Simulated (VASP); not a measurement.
# LiBeTe (P4/nmm) in VASP: single point with PBE

Aim: the single point of LiBeTe with PBE.

Everything below comes from runs of VASP 6.6.1. Logs are shortened: lines on timing, memory, paths and dates and some standing lists are left out, and cuts for length are marked.

### Step 1. The cell of the first run

The structure is tetragonal, space group P4/nmm (No. 129). Conventional cell: a = 4.146 Å, b = 4.146 Å, c = 6.877 Å, α = 90.00°, β = 90.00°, γ = 90.00°. Te (site symmetry 4mm) has 4 Be at 2.57 Å and 5 Li at 2.92 to 3.07 Å within 3.4 Å. Li (site symmetry 4mm) has 6 Te at 2.92 to 3.95 Å and 4 Be at 3.19 Å and 8 Li at 3.56 to 4.15 Å within 4.2 Å. Within 3.4 Å of Be (site symmetry -4m2) lie 4 Te at 2.57 Å and 4 Be at 2.93 Å and 4 Li at 3.19 Å.

### Step 2. Single point, PBE

Input file INCAR:

```
SYSTEM = LiBeTe
ALGO     = Normal         ! electronic algorithm
EDIFF    = 1E-6           ! SCF threshold, eV
ENCUT    = 750            ! plane-wave cutoff, eV
GGA      = PE             ! functional
GGA_COMPAT= .FALSE.      
ISIF     = 2              ! what is computed and relaxed
ISMEAR   = -1             ! smearing method
LASPH    = .TRUE.         ! aspherical terms in the spheres
LCHARG   = .FALSE.        ! write CHGCAR
LREAL    = .FALSE.        ! projectors in reciprocal space
LWAVE    = .FALSE.        ! write WAVECAR
NBANDS   = 20             ! bands
NELM     = 120            ! most SCF steps
PREC     = Accurate       ! precision mode
SIGMA    = 0.1            ! smearing width, eV
```

Input file KPOINTS:

```
k-points
0
G
  4 4 3
  0 0 0
```

Input file POSCAR:

```
LiBeTe
1.0
    4.1456340000      0.0000000000      0.0000000000
    0.0000000000      4.1456340000      0.0000000000
    0.0000000000      0.0000000000      6.8769530000
Te Li Be
2 2 2
Direct
    0.0000000000      0.5000000000      0.7783000000
    0.5000000000      0.0000000000      0.2217000000
    0.0000000000      0.5000000000      0.3530000000
    0.5000000000      0.0000000000      0.6470000000
    0.0000000000      0.0000000000      0.0000000000
    0.5000000000      0.5000000000      0.0000000000
```

Potentials or basis: VASP PAW PBE potentials, release 64 (Te, Li_sv, Be).

Started as:

```sh
> cat potpaw_PBE.64/Te/POTCAR potpaw_PBE.64/Li_sv/POTCAR potpaw_PBE.64/Be/POTCAR > POTCAR
> mpirun -np 1 vasp_std > vasp.out
```

OUTCAR:

```text
SYSTEM = LiBeTe
   EDIFF = 1E-6
   ENCUT = 750
   GGA = PE
   ISIF = 2
   ISMEAR = -1
   LASPH = .TRUE.
   LREAL = .FALSE.
   NELM = 120
   PREC = Accurate

 ion  position               nearest neighbor table
   1  0.000  0.500  0.778-   5 2.57   6 2.57   5 2.57   6 2.57   3 2.92   4 3.07   4 3.07   4 3.07
                             4 3.07
   2  0.500  0.000  0.222-   5 2.57   6 2.57   6 2.57   5 2.57   4 2.92   3 3.07   3 3.07   3 3.07
                             3 3.07
   3  0.000  0.500  0.353-   1 2.92   2 3.07   2 3.07   2 3.07   2 3.07
   4  0.500  0.000  0.647-   2 2.92   1 3.07   1 3.07   1 3.07   1 3.07
   5  0.000  0.000  0.000-   1 2.57   2 2.57   1 2.57   2 2.57
   6  0.500  0.500  0.000-   1 2.57   2 2.57   2 2.57   1 2.57

  LATTYP: Found a simple tetragonal cell.
 ALAT       =     4.1456340000
 C/A-ratio  =     1.6588422905

  Lattice vectors:

 A1 = (   4.1456340000,   0.0000000000,   0.0000000000)
 A2 = (   0.0000000000,   4.1456340000,   0.0000000000)
 A3 = (   0.0000000000,   0.0000000000,   6.8769530000)

Analysis of symmetry for initial positions (statically):
=====================================================================
 Subroutine PRICEL returns:
 Original cell was already a primitive cell.

 Routine SETGRP: Setting up the symmetry group for a
 simple tetragonal supercell.

 Subroutine GETGRP returns: Found 16 space group operations
 (whereof  8 operations were pure point group operations)
 out of a pool of 16 trial point group operations.

The static configuration has the point symmetry D_2d.
 The point group associated with its full space group is D_4h.

Analysis of symmetry for dynamics (positions and initial velocities):
=====================================================================
 Subroutine PRICEL returns:
 Original cell was already a primitive cell.

 Routine SETGRP: Setting up the symmetry group for a
 simple tetragonal supercell.

 Subroutine GETGRP returns: Found 16 space group operations
 (whereof  8 operations were pure point group operations)
 out of a pool of 16 trial point group operations.

The dynamic configuration has the point symmetry D_2d.
 The point group associated with its full space group is D_4h.

 Subroutine INISYM returns: Found 16 space group operations
 (whereof  8 operations are pure point group operations),
 and found     1 'primitive' translations

----------------------------------------------------------------------------------------

[... 89 lines left out ...]
   EDIFFG = 0.1E-04   stopping-criterion for IOM
   NSW    =      0    number of steps for IOM
   IBRION =     -1    ionic relax: 0-MD 1-quasi-New 2-CG
   NFREE  =      0    steps in history (QN), initial steepest desc. (CG)
   ISIF   =      2    stress and relaxation
   ISYM   =      2    0-nonsym 1-usesym 2-fastsym
   POTIM  = 0.5000    time-step for ionic-motion
   TEBEG  =    0.0;   TEEND  =   0.0 temperature during run
   PSTRESS=    0.0 pullay stress
   NELECT =      22.0000    total number of electrons
   NUPDOWN=      -1.0000    fix difference up-down
   EMIN   =  10.00;   EMAX   =-10.00  energy-range for DOS
   EFERMI =   0.00;   METHOD = LEGACY
   ISMEAR =    -1;   SIGMA  =   0.10  broadening in eV -4-tet -1-fermi 0-gaus
   EFERMI_NEDOS =   21; number of points for ismear=-14 and -15
   IALGO  =     38    algorithm
   IMIX   =      4    mixing-type and parameters
     AMIX     =   0.40;   BMIX     =  1.00
     AMIX_MAG =   1.60;   BMIX_MAG =  1.00
  volume/ion in A,a.u.               =      19.70       132.93
  Fermi-wavevector in a.u.,A,eV,Ry     =   0.934738  1.766398 11.887879  0.873734
  Thomas-Fermi vector in A             =   2.061573
   LORBIT       =      0    0 simple, 1 ext, 2 COOP (PROOUT), +10 PAW based schemes
   GGA     = PE    functional components
   LHFCALC =     F    Hartree Fock is set to
   AEXX    =    0.0000 exact exchange contribution
   IVDW    =     0    specifies the selected vdW correction
   LEPSILON=     F    determine dielectric tensor
   LRPA    =     F    only Hartree local field effects (RPA)
 non-spin polarized calculation
  energy-cutoff  :      750.00
  volume of cell :      118.19
 maximum number of plane-waves:      5542
 NGX is ok and might be reduce to    40

 number of electron      21.9999998 magnetization

 Free energy of the ion-electron system (eV)
  ---------------------------------------------------
  ext. energy  EPLUGINS =         0.00000000
  ---------------------------------------------------
  free energy    TOTEN  =       -17.64221884 eV

  energy without entropy =      -17.49702453  energy(sigma->0) =      -17.56962169

 E-fermi :   6.1414     XC(G=0):  -8.8856

 val. band max:        6.0930394715   @ k =   0.0000   0.0000   0.0000
 cond. band min:       6.1479221808   @ k =   0.5000   0.0000   0.3333
 fundamental gap:      0.0548827094
 Fermi energy:         6.1414253552

 k-point     1 :       0.0000    0.0000    0.0000
  band No.  band energies     occupation
      1     -41.8118      2.00000
      2     -41.8100      2.00000
      3      -7.6948      2.00000
      4      -6.6314      2.00000
      5      -0.6484      2.00000
      6       1.3836      2.00000
[... 265 lines left out ...]
     19      12.1323      0.00000
     20      12.1323      0.00000

------------------------ aborting loop because EDIFF is reached ----------------------------------------

  FORCE on cell =-STRESS in cart. coord.  units (eV):
  Direction    XX          YY          ZZ          XY          YZ          ZX
  --------------------------------------------------------------------------------------
  -------------------------------------------------------------------------------------
  Total        0.3756113      0.3756113     -1.7840810      0.0000000      0.0000000      0.0000000
  in kB        5.0917994      5.0917994    -24.1850601      0.0000000      0.0000000      0.0000000
  external PRESSURE =      -4.6671538 kB  Pullay stress =       0.0000000 kB

 VOLUME and BASIS-vectors are now :
 -----------------------------------------------------------------------------
  energy-cutoff  :      750.00
  volume of cell :      118.19
      direct lattice vectors                 reciprocal lattice vectors
     4.145634000  0.000000000  0.000000000     0.241217628  0.000000000  0.000000000
     0.000000000  4.145634000  0.000000000     0.000000000  0.241217628  0.000000000
     0.000000000  0.000000000  6.876953000     0.000000000  0.000000000  0.145413238

 POSITION                                       TOTAL-FORCE (eV/Angst)
 -----------------------------------------------------------------------------------
      0.00000      2.07282      5.35233         0.000000     -0.000000      0.134250
      2.07282      0.00000      1.52462         0.000000      0.000000     -0.134250
      0.00000      2.07282      2.42756         0.000000      0.000000     -0.074153
      2.07282      0.00000      4.44939         0.000000      0.000000      0.074153
      0.00000      0.00000      0.00000         0.000000     -0.000000      0.000000
      2.07282      2.07282      0.00000         0.000000      0.000000      0.000000
 -----------------------------------------------------------------------------------
    total drift:                                0.000000      0.000000     -0.000000

  FREE ENERGIE OF THE ION-ELECTRON SYSTEM (eV)
  ---------------------------------------------------
  free  energy   TOTEN  =       -17.6422188445 eV

  energy  without entropy=      -17.4970245336  energy(sigma->0) =      -17.56962169
```

Wall time 79 s (1 thread of AMD EPYC (Zen 3), shared host); peak memory 0.28 GiB.

Results:

- Free energy: -17.6422 eV
- Pressure: -0.5 GPa
- Largest force: 0.134 eV/Å
- Band gap on the k mesh: zero (bands 11 and 12 overlap by 0.98 eV)

Forces on the atoms (eV/Å):
```
Te   0.000  0.000  0.134
Te   0.000  0.000 -0.134
Li   0.000  0.000 -0.074
Li   0.000  0.000  0.074
Be   0.000  0.000  0.000
Be   0.000  0.000  0.000
```

Stress tensor (GPa, compression positive):
```
 0.51  0.00  0.00
 0.00  0.51  0.00
 0.00  0.00 -2.42
```

Caveat: the k points lie up to 0.38 Å⁻¹ apart, too coarse for converged energies and pressures of a metal; spin-orbit coupling is left out, which moves the levels of the heavy elements.

The gap in the log of VASP goes by the Fermi energy; the results here count the filled bands.